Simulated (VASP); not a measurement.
# P (R-3m) in VASP: further runs, part 2 of 2

VASP 6.6.1. Earlier steps stand in the parts before.

**4. Relaxation of cell and atoms, r2SCAN+D3(BJ)**

POSCAR

```
P
1.0
    1.7257251780      0.9963478961      3.1296800121
   -1.7257251780      0.9963478961      3.1296800121
    0.0000000000     -1.9926957921      3.1296800121
P
2
Direct
    0.7729197500      0.7729197500      0.7729197500
    0.2270802500      0.2270802500      0.2270802500
```

INCAR.step1

```
ALGO = Normal ; EDIFF = 1E-4
ENCUT = 600 ; GGA = PE
ISMEAR = -1 ; LASPH = True
LCHARG = False ; LREAL = False
LWAVE = True ; NELM = 60
PREC = Accurate ; SIGMA = 0.05
```

INCAR.step2

```
ALGO = Normal ; EDIFF = 1E-6
EDIFFG = -0.01 ; ENCUT = 600
IBRION = 2 ; ISIF = 3
ISMEAR = -1 ; ISTART = 1
IVDW = 12 ; LASPH = True
LCHARG = False ; LMIXTAU = True
LREAL = False ; LWAVE = False
METAGGA = R2SCAN ; NELM = 60
NSW = 60 ; PREC = Accurate
SIGMA = 0.05 ; VDW_A1 = 0.49484001
VDW_A2 = 5.73083694 ; VDW_S6 = 1.0
VDW_S8 = 0.78981345
```

KPOINTS

```
k-points
0
Gamma
  9 9 9
```

On the command line:

```
$ cat potpaw_PBE.64/P/POTCAR > POTCAR
$ cp INCAR.step1 INCAR
$ mpirun -np 1 vasp_std > vasp.out
$ cp INCAR.step2 INCAR
$ mpirun -np 1 vasp_std > vasp.out
```

Wall time 7.3 min (1 thread of AMD EPYC 9R45 (Zen 5), shared host); peak memory 0.16 GiB.

Results (log left out):

* Free energy: -18.1977 eV
* Relaxed volume: 15.56 Å³/atom
* Relaxed cell: a = 3.629 Å, b = 3.629 Å, c = 3.629 Å, α = 56.58°, β = 56.58°, γ = 56.58°
* Space group after relaxing (to 0.1 Å): R-3m (No. 166)
* Energy gained by relaxing: 3.6 meV/atom
* Ionic steps: 10
* Pressure after relaxing: 0.0 GPa
* Band gap on the k mesh: zero (bands 5 and 6 overlap by 0.76 eV)
* Dispersion energy per atom: -0.212 eV

The path:
```csv
step,energy change (eV),largest force (eV/Å),pressure (GPa),volume (Å³)
1,0.0000,0.0507,-1.88,32.29
2,-0.0032,0.1561,0.71,31.41
3,-0.0038,0.1003,-0.04,31.66
4,-0.0051,0.0714,0.01,31.52
5,-0.0070,0.0050,0.20,31.10
6,-0.0070,0.0154,0.24,31.04
7,-0.0071,0.0224,-0.27,31.18
8,-0.0072,0.0192,-0.08,31.13
9,-0.0072,0.0135,0.04,31.10
10,-0.0072,0.0007,0.00,31.11
```

Final structure:
```
P
1.0
     1.71971    0.99288    3.03696
    -1.71971    0.99288    3.03696
     0.00000   -1.98575    3.03696
P
2
Cartesian
  0.0000 0.0000 7.0265
  0.0000 0.0000 2.0844
```

Levels at points of the mesh, in eV from the Fermi level:
```tsv
k point	band 3	band 4	band 5	band 6	band 7	band 8
(0.00, 0.00, 0.00)	-3.38	-3.38	-3.29	1.55	2.83	2.83
```

Caveat: the PAW data sets were made with another functional, which shifts forces and pressure a little.

**5. Relaxation of cell and atoms, r2SCAN+D4**

POSCAR is that of step 4.

INCAR.step1

```
SYSTEM = P
ALGO = Normal
EDIFF = 1E-4
ENCUT = 600
GGA = PE
ISMEAR = -1
LASPH = .True.
LCHARG = .False.
LREAL = .False.
LWAVE = .True.
NELM = 60
PREC = Accurate
SIGMA = 0.05
```

INCAR.step2

```
SYSTEM = P
ALGO = Normal
EDIFF = 1E-6
EDIFFG = -0.01
ENCUT = 600
IBRION = 2
ISIF = 3
ISMEAR = -1
ISTART = 1
IVDW = 13
LASPH = .True.
LCHARG = .False.
LMIXTAU = .True.
LREAL = .False.
LWAVE = .False.
METAGGA = R2SCAN
NELM = 60
NSW = 60
PREC = Accurate
SIGMA = 0.05
VDW_A1 = 0.51559235
VDW_A2 = 5.77342911
VDW_S6 = 1.0
VDW_S8 = 0.6018749
```

KPOINTS

```
k-points
0
Gamma
  9 9 9
  0 0 0
```

Potentials or basis: VASP PAW PBE potentials, release 64 (P).

On the command line:

```
$ cat potpaw_PBE.64/P/POTCAR > POTCAR
$ cp INCAR.step1 INCAR
$ mpirun -np 1 vasp_std > vasp.out
$ cp INCAR.step2 INCAR
$ mpirun -np 1 vasp_std > vasp.out
```

OUTCAR:

```text
SYSTEM = P
   EDIFF = 1E-6
   EDIFFG = -0.01
   ENCUT = 600
   IBRION = 2
   ISIF = 3
   ISMEAR = -1
   ISTART = 1
   IVDW = 13
   LASPH = .True.
   LREAL = .False.
   METAGGA = R2SCAN
   NELM = 60
   NSW = 60
   PREC = Accurate

 ion  position               nearest neighbor table
   1  0.773  0.773  0.773-   2 2.29   2 2.29   2 2.29   2 2.82   2 2.82   2 2.82
   2  0.227  0.227  0.227-   1 2.29   1 2.29   1 2.29   1 2.82   1 2.82   1 2.82

  LATTYP: Found a trigonal (rhomboedric) cell.
 ALAT       =     3.7102201415
 COS(alpha) =     0.5673129383

  Lattice vectors:

 A1 = (   1.7257251780,   0.9963478961,   3.1296800121)
 A2 = (  -1.7257251780,   0.9963478961,   3.1296800121)
 A3 = (   0.0000000000,  -1.9926957921,   3.1296800121)

Analysis of symmetry for initial positions (statically):
=====================================================================
 Subroutine PRICEL returns:
 Original cell was already a primitive cell.

 Routine SETGRP: Setting up the symmetry group for a
 trigonal (rhombohedral) supercell.

 Subroutine GETGRP returns: Found 12 space group operations
 (whereof 12 operations were pure point group operations)
 out of a pool of 12 trial point group operations.

The static configuration has the point symmetry D_3d.

Analysis of symmetry for dynamics (positions and initial velocities):
=====================================================================
 Subroutine PRICEL returns:
 Original cell was already a primitive cell.

 Routine SETGRP: Setting up the symmetry group for a
 trigonal (rhombohedral) supercell.

 Subroutine GETGRP returns: Found 12 space group operations
 (whereof 12 operations were pure point group operations)
 out of a pool of 12 trial point group operations.

The dynamic configuration has the point symmetry D_3d.

 Subroutine INISYM returns: Found 12 space group operations
 (whereof 12 operations are pure point group operations),
 and found     1 'primitive' translations

----------------------------------------------------------------------------------------

                                     Primitive cell

  volume of cell :      32.2875

  direct lattice vectors                    reciprocal lattice vectors
     1.725725178  0.996347896  3.129680012     0.289733271  0.167277582  0.106507161
    -1.725725178  0.996347896  3.129680012    -0.289733271  0.167277582  0.106507161
     0.000000000 -1.992695792  3.129680012     0.000000000 -0.334555164  0.106507161

  length of vectors
     3.710220141  3.710220141  3.710220141     0.351099605  0.351099605  0.351099605

  position of ions in fractional coordinates (direct lattice)
     0.772919750  0.772919750  0.772919750
     0.227080250  0.227080250  0.227080250

  ion indices of the primitive-cell ions
   primitive index   ion index
                 1           1
                 2           2

----------------------------------------------------------------------------------------

 KPOINTS: k-points

Automatic generation of k-mesh.
 Grid dimensions read from file:
 generate k-points for:    9    9    9

 Generating k-lattice:

  Cartesian coordinates                     Fractional coordinates (reciprocal lattice)
     0.032192586  0.018586398  0.011834129     0.111111111  0.000000000  0.000000000
    -0.032192586  0.018586398  0.011834129     0.000000000  0.111111111  0.000000000
     0.000000000 -0.037172796  0.011834129    -0.000000000 -0.000000000  0.111111111

  Length of vectors
     0.039011067  0.039011067  0.039011067

  Shift w.r.t. Gamma in fractional coordinates (k-lattice)
     0.000000000  0.000000000  0.000000000

 Subroutine IBZKPT returns following result:
 ===========================================

 Found     85 irreducible k-points:

 Following reciprocal coordinates:
            Coordinates               Weight
  0.000000  0.000000  0.000000      1.000000
  0.111111 -0.000000  0.000000      6.000000
  0.222222  0.000000  0.000000      6.000000
  0.333333 -0.000000 -0.000000      6.000000
  0.444444  0.000000  0.000000      6.000000
  0.111111  0.111111  0.000000      6.000000
[... 16 lines left out ...]
 -0.333333  0.333333  0.000000      6.000000
  0.444444  0.444444  0.000000      6.000000
 [... further k-points ...]
   k-points           NKPTS =     85   k-points in BZ     NKDIM =     85   number of bands    NBANDS=      9
   number of dos      NEDOS =    301   number of ions     NIONS =      2
   total plane-waves  NPLWV =  27000
   dimension x,y,z NGX =    30 NGY =   30 NGZ =   30
   dimension x,y,z NGXF=    60 NGYF=   60 NGZF=   60
   ions per type =               2
   NGX,Y,Z   is equivalent  to a cutoff of  13.44, 13.44, 13.44 a.u.
   NGXF,Y,Z  is equivalent  to a cutoff of  26.88, 26.88, 26.88 a.u.
 SYSTEM =  P
   PREC   = accura    normal or accurate (medium, high low for compatibility)
   ISTART =      1    job   : 0-new  1-cont  2-samecut
   ICHARG =      0    charge: 1-file 2-atom 10-const
   ISPIN  =      1    spin polarized calculation?
   LNONCOLLINEAR =      F non collinear calculations
   LSORBIT =      F    spin-orbit coupling
   LASPH  =      T    aspherical Exc in radial PAW
   ENCUT  =  600.0 eV  44.10 Ry    6.64 a.u.   7.41  7.41  7.41*2*pi/ulx,y,z
   NELM   =     60;   NELMIN=  2; NELMDL=  0     # of ELM steps
   EDIFF  = 0.1E-05   stopping-criterion for ELM
   LREAL  =      F    real-space projection
   EDIFFG = -.1E-01   stopping-criterion for IOM
   NSW    =     60    number of steps for IOM
   IBRION =      2    ionic relax: 0-MD 1-quasi-New 2-CG
   NFREE  =      1    steps in history (QN), initial steepest desc. (CG)
   ISIF   =      3    stress and relaxation
   ISYM   =      2    0-nonsym 1-usesym 2-fastsym
   POTIM  = 0.5000    time-step for ionic-motion
   TEBEG  =    0.0;   TEEND  =   0.0 temperature during run
   PSTRESS=    0.0 pullay stress
   NELECT =      10.0000    total number of electrons
   NUPDOWN=      -1.0000    fix difference up-down
   EMIN   =  10.00;   EMAX   =-10.00  energy-range for DOS
   EFERMI =   0.00;   METHOD = LEGACY
   ISMEAR =    -1;   SIGMA  =   0.05  broadening in eV -4-tet -1-fermi 0-gaus
   EFERMI_NEDOS =   21; number of points for ismear=-14 and -15
   IALGO  =     38    algorithm
   IMIX   =      4    mixing-type and parameters
     AMIX     =   0.40;   BMIX     =  1.00
     AMIX_MAG =   1.60;   BMIX_MAG =  1.00
  volume/ion in A,a.u.               =      16.14       108.94
  Fermi-wavevector in a.u.,A,eV,Ry     =   1.107636  2.093128 16.692396  1.226857
  Thomas-Fermi vector in A             =   2.244152
   LORBIT       =      0    0 simple, 1 ext, 2 COOP (PROOUT), +10 PAW based schemes
   METAGGA = R2SCAN    functional components
   LHFCALC =     F    Hartree Fock is set to
   AEXX    =    0.0000 exact exchange contribution
   IVDW    =    13    specifies the selected vdW correction
   LEPSILON=     F    determine dielectric tensor
   LRPA    =     F    only Hartree local field effects (RPA)
 conjugate gradient relaxation of ions
 non-spin polarized calculation
  energy-cutoff  :      600.00
  volume of cell :       32.29
 maximum number of plane-waves:      1090
 NGX is ok and might be reduce to    30

--------------------------------------- Ionic step        1  -------------------------------------------

 number of electron      10.0000000 magnetization

 Free energy of the ion-electron system (eV)
  ---------------------------------------------------
  ext. energy  EPLUGINS =         0.00000000
  ---------------------------------------------------
  free energy    TOTEN  =       -17.78177604 eV

  energy without entropy =      -17.77941891  energy(sigma->0) =      -17.78059748

------------------------ aborting loop because EDIFF is reached ----------------------------------------

  DFT-D4 for vdW energy calculation

  Edisp (eV):   -0.33912
[... 311 lines left out ...]
--------------------------------------- Ionic step        9  -------------------------------------------

 number of electron      10.0000000 magnetization

 Free energy of the ion-electron system (eV)
  ---------------------------------------------------
  ext. energy  EPLUGINS =         0.00000000
  ---------------------------------------------------
  free energy    TOTEN  =       -17.77768630 eV

  energy without entropy =      -17.77491845  energy(sigma->0) =      -17.77630238

 E-fermi :   9.4773     XC(G=0): -11.4218

 val. band max:        9.4477715195   @ k =   0.4444   0.3333   0.3333
 cond. band min:       9.5589229446   @ k =  -0.3333   0.1111   0.0000
 fundamental gap:      0.1111514251
 Fermi energy:         9.4772852181

 k-point     1 :       0.0000    0.0000    0.0000
  band No.  band energies     occupation
      1      -8.2620      2.00000
      2       5.9784      2.00000
      3       6.0207      2.00000
      4       6.0983      2.00000
      5       6.0983      2.00000
      6      10.9506      0.00000
      7      12.2401      0.00000
      8      12.2401      0.00000
      9      15.3641      0.00000
[... 265 lines left out ...]
 k-point    24 :       0.4444    0.4444    0.0000
  band No.  band energies     occupation
      1      -4.5817      2.00000
      2      -0.9227      2.00000
      3       2.1423      2.00000
      4       3.4443      2.00000
      5       3.6107      2.00000
      6       9.5894      0.19211
      7      15.9555      0.00000
      8      17.2413      0.00000
      9      18.1012      0.00000

 [... further k-points ...]

------------------------ aborting loop because EDIFF is reached ----------------------------------------

  DFT-D4 for vdW energy calculation

  Edisp (eV):   -0.34674
[... 25 lines left out ...]
  FREE ENERGIE OF THE ION-ELECTRON SYSTEM (eV)
  ---------------------------------------------------
  free  energy   TOTEN  =       -18.1244218106 eV

  energy  without entropy=      -18.1216539562  energy(sigma->0) =      -18.12303788

 reached required accuracy - stopping structural energy minimisation
```

Run time: 5.9 min. Hardware: 1 thread of AMD EPYC 9R45 (Zen 5), shared host; peak memory 0.16 GiB.

Results:

- Free energy: -18.1244 eV
- Relaxed volume: 15.74 Å³/atom
- Relaxed cell: a = 3.653 Å, b = 3.653 Å, c = 3.653 Å, α = 56.26°, β = 56.26°, γ = 56.26°
- Space group after relaxing (to 0.1 Å): R-3m (No. 166)
- Energy gained by relaxing: 1.8 meV/atom
- Ionic steps: 9
- Pressure after relaxing: 0.0 GPa
- Largest force after relaxing: 0.008 eV/Å
- Band gap on the k mesh: zero (bands 5 and 6 overlap by 0.75 eV)
- Dispersion energy per atom: -0.173 eV

Forces in eV/Å, atoms in the order of the input:
```
P    0.000  0.000  0.008
P    0.000  0.000 -0.008
```

Step by step:
```csv
step,energy change (eV),largest force (eV/Å),pressure (GPa),volume (Å³)
1,0.0000,0.0502,-1.31,32.29
2,-0.0015,0.1116,0.55,31.67
3,-0.0018,0.0649,-0.03,31.86
4,-0.0025,0.0487,-0.01,31.77
5,-0.0034,0.0043,0.11,31.49
6,-0.0035,0.0086,0.16,31.42
7,-0.0035,0.0064,0.14,31.43
8,-0.0035,0.0117,-0.19,31.53
9,-0.0035,0.0082,-0.04,31.49
```

Final structure:
```xyz
2
Lattice="1.7223 0.9944 3.0642 -1.7223 0.9944 3.0642 0.0000 -1.9887 3.0642" Properties=species:S:1:pos:R:3 pbc="T T T"
P     0.0000    0.0000    7.0947
P     0.0000    0.0000    2.0977
```

Levels at points of the mesh, in eV from the Fermi level:
```tsv
k point	band 1	band 2	band 3	band 4	band 5	band 6	band 7	band 8	band 9
(0.00, 0.00, 0.00)	-17.74	-3.50	-3.46	-3.38	-3.38	1.47	2.76	2.76	5.89
```

Caveat: the PAW data sets were made with another functional, which shifts forces and pressure a little.

**6. Relaxation of cell and atoms, r2SCAN+rVV10**

POSCAR is that of step 5.

INCAR.step1

```
SYSTEM = P
PREC = Accurate ; ENCUT = 600
ISMEAR = -1 ; SIGMA = 0.05
LREAL = .FALSE. ; LASPH = .TRUE.
NELM = 80 ; GGA = PE
ALGO = Normal ; EDIFF = 1E-4
LWAVE = .TRUE. ; LCHARG = .FALSE.
```

INCAR.step2

```
SYSTEM = P
PREC = Accurate ; ENCUT = 600
EDIFF = 1E-7 ; ISMEAR = -1
SIGMA = 0.05 ; LREAL = .FALSE.
LASPH = .TRUE. ; NELM = 80
ALGO = Normal ; ISIF = 3
LWAVE = .FALSE. ; LCHARG = .FALSE.
METAGGA = R2SCAN ; LMIXTAU = .TRUE.
LUSE_VDW = .TRUE. ; IVDW_NL = 2
BPARAM = 11.95 ; CPARAM = 0.0093
IBRION = 2 ; NSW = 60
EDIFFG = -0.01 ; ISTART = 1
```

KPOINTS

```
regular mesh
0
G
  9 9 9
  0 0 0
```

Potentials or basis: VASP PAW PBE potentials, release 64 (P).

On the command line:

```
$ cat potpaw_PBE.64/P/POTCAR > POTCAR
$ cp INCAR.step1 INCAR
$ mpirun -np 1 vasp_std > vasp.out
$ cp INCAR.step2 INCAR
$ mpirun -np 1 vasp_std > vasp.out
```

Wall time 6.1 min (1 thread of AMD EPYC 9R45 (Zen 5), shared host); peak memory 0.26 GiB.

It converged, with:

* Free energy: -17.6774 eV
* Relaxed volume: 15.94 Å³/atom
* Relaxed cell: a = 3.674 Å, b = 3.674 Å, c = 3.674 Å, α = 56.08°, β = 56.08°, γ = 56.08°
* Space group after relaxing (to 0.1 Å): R-3m (No. 166)
* Energy gained by relaxing: 0.6 meV/atom
* Ionic steps: 7
* Pressure after relaxing: 0.0 GPa
* Band gap on the k mesh: zero (bands 5 and 6 overlap by 0.74 eV)

Step by step:
```
step  energy change (eV)  largest force (eV/Å)  pressure (GPa)  volume (Å³)
   1              0.0000                0.0150           -0.50        32.29
   2             -0.0004                0.0501            0.16        32.05
   3             -0.0004                0.0441            0.10        32.07
   4             -0.0008                0.0347            0.05        32.02
   5             -0.0011                0.0143           -0.01        31.90
   6             -0.0011                0.0127           -0.02        31.89
   7             -0.0011                0.0017           -0.03        31.87
```

Final structure:
```
CELL_PARAMETERS angstrom
1.72681 0.99698 3.08537
-1.72681 0.99698 3.08537
0.00000 -1.99395 3.08537
ATOMIC_POSITIONS crystal
P 0.77222 0.77222 0.77222
P 0.22778 0.22778 0.22778
```

Levels at points of the mesh, in eV from the Fermi level:
| k point | band 3 | band 4 | band 5 | band 6 | band 7 | band 8 |
| --- | --- | --- | --- | --- | --- | --- |
| (0.00, 0.00, 0.00) | -3.50 | -3.37 | -3.37 | 1.41 | 2.71 | 2.71 |

Caveat: the PAW data sets were made with another functional, which shifts forces and pressure a little.

**7. The runs side by side**

```csv
level,cell,gap on the mesh (eV),pressure (GPa),relaxed volume (Å³/atom),largest force (eV/Å)
r2SCAN,relaxed to 30 GPa,none,29.9,-,0.01
r2SCAN,relaxed,none,0.0,16.21,-
r2SCAN+D3(BJ),relaxed,none,0.0,15.56,-
r2SCAN+D4,relaxed,none,0.0,15.74,0.01
r2SCAN+rVV10,relaxed,none,0.0,15.94,-
```

Alike in all rows: task relaxation of cell and atoms; potentials or basis VASP PAW PBE potentials, release 64 (P); no spin polarisation; k mesh 9 × 9 × 9; cutoff (eV) 600; smearing fermi-dirac 0.05 eV.

Caveats: the PAW data sets were made with another functional, which shifts forces and pressure a little; the cell is relaxed towards a set pressure, so the run minimises the enthalpy, not the energy (at least some runs); the volume moved by over 15 % at a fixed basis, so the end points are rough (at least some runs).

Total energies depend on the potentials used, so only differences within one code and one set of settings carry meaning.

The gap in the log of VASP goes by the Fermi energy; the results here count the filled bands.